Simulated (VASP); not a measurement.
Sb: single point with PBE

System: Sb, a slab with vacuum.

```
Sb
1.0
     3.38847    0.00000    0.00000
     0.00000    4.79202    0.00000
     0.00000    0.00000   24.47120
Sb
6
Direct
  0.25000 0.25000 0.33120
  0.75000 0.75000 0.38613
  0.25000 0.25000 0.44828
  0.75000 0.75000 0.55172
  0.25000 0.25000 0.61387
  0.75000 0.75000 0.66880
```

```yaml
Program: VASP 6.6.1
Task: single point
Functional: PBE
Potentials_or_basis: VASP PAW PBE potentials, release 64 (Sb)
Cutoff: 520 eV
k_mesh: 10 × 7 × 1
Occupations: fermi-dirac, width 0.08 eV
Spin: no spin polarisation
```

```yaml
Largest_force: 0.016 eV/Å
Band_gap_on_the_k_mesh: zero (bands 15 and 16 overlap by 3.02 eV)
```

Forces on the atoms (eV/Å):
```
Sb   0.000  0.000 -0.016
Sb   0.000  0.000  0.005
Sb   0.000  0.000  0.013
Sb   0.000  0.000 -0.013
Sb   0.000  0.000 -0.005
Sb   0.000  0.000  0.016
```

Levels at points of the mesh, in eV from the Fermi level:
| k point | band 13 | band 14 | band 15 | band 16 | band 17 | band 18 |
| --- | --- | --- | --- | --- | --- | --- |
| (0.00, 0.00, 0.00) | -0.69 | -0.37 | 0.45 | 0.64 | 0.88 | 2.43 |
| (0.50, 0.00, 0.00) | -1.35 | -1.35 | -1.07 | -1.07 | -1.00 | -1.00 |

Wall time 5.6 min on 1 thread of Intel Xeon 8481C, with other jobs on the host, peak memory 0.55 GiB.

Caveat: there is no dipole correction, which matters where the two faces differ; spin-orbit coupling is left out, which moves the levels of the heavy elements.
